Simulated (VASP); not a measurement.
Crystal: RaF2.

```
Ra F
1.0
     0.00000    3.22110    3.22110
     3.22110    0.00000    3.22110
     3.22110    3.22110    0.00000
Ra F
1 2
Direct
  0.00000 0.00000 0.00000
  0.25000 0.25000 0.25000
  0.75000 0.75000 0.75000
```

Base run:

* Program: VASP 6.6.1
* Functional: PBE
* Potentials or basis: VASP PAW PBE potentials, release 64 (Ra_sv, F)
* Cutoff: 520 eV
* k mesh: 10 × 10 × 10
* Occupations: gaussian, width 0.05 eV
* Spin: no spin polarisation

Its results: band gap on the k mesh 5.94 eV (least direct gap 6.07 eV); pressure -0.1 GPa.

Question: The run is repeated on the same cell with these changes: functional from PBE to PBEsol. What comes out?

Answer: Band gap on the k mesh 5.83 eV (least direct gap 5.95 eV); pressure -2.7 GPa.

PBEsol binds more tightly than PBE, so the same cell stands under less pressure.

Caveats: spin-orbit coupling is left out, which moves the levels of the heavy elements; the PAW data sets were made with another functional, which shifts forces and pressure a little (at least some runs).

A k mesh can miss the band edges.

Wall time of the runs with 3 atoms in the input: PBEsol single point, 95 s; PBE single point, 2.2 min. They ran on one MPI rank of AMD EPYC 7R13 (Zen 3). Launch command: `mpirun -np 1 vasp_std > vasp.out`. Each time covers all that its run computed. The hosts were shared, so the times are rough.
